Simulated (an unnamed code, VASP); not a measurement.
Two plane-wave programs on VSi2

```
V Si
1.0
     3.91839    0.00000    0.00000
    -1.95919    3.39342    0.00000
     0.00000    0.00000    3.50371
V Si
1 2
Direct
  0.00000 0.00000 0.00000
  0.33333 0.66667 0.50000
  0.66667 0.33333 0.50000
```

Alike in both runs: task relaxation of cell and atoms; functional PBE; k mesh 12 × 12 × 12; occupations gaussian, width 0.1 eV; collinear spin.

|  | VASP | unnamed code |
| --- | --- | --- |
| version | VASP 6.6.1 | unnamed code |
| potentials or method | VASP PAW PBE potentials, release 64 (V_sv, Si), cutoff 600 eV | scalar-relativistic, plane waves, PAW |
| valence electrons in the cell | 21 | 21 |

```csv
,VASP,unnamed code,unnamed code less VASP
"gap on the k mesh at the Fermi level, each at its own relaxed structure (eV)",none,none,-
net moment per atom (μB),0.00,0.00,0.000
relaxed volume (Å³/atom),13.11,13.11,+0.004
relaxed length of the cell vector where the two differ most in proportion (Å),4.268,4.269,+0.0011
```

A gap of «none» marks a metal or a gap that the smearing closes. The unnamed code's warnings: seeded moment not kept.

Noted on VASP's run: the volume moved by over 15 %.

Run times:

|  | VASP | unnamed code |
| --- | --- | --- |
| wall time | not given | 189 s |
| run on | 1 core | 1 thread |
| processor | virtual AMD Turin | Intel Xeon Platinum 8488C (Sapphire Rapids) |
| launch command | `mpirun -np 1 vasp_std > vasp.out` | `dft run input.yaml --threads 1 --pin off --max-ram 2560MiB --backend cpu --events-out ev --progress --plain --runs-dir out` |

Each run was timed once on a host shared with other jobs, which can slow it. The unnamed code's time covers its whole relaxation, of 12 steps. The unnamed code was a development build.
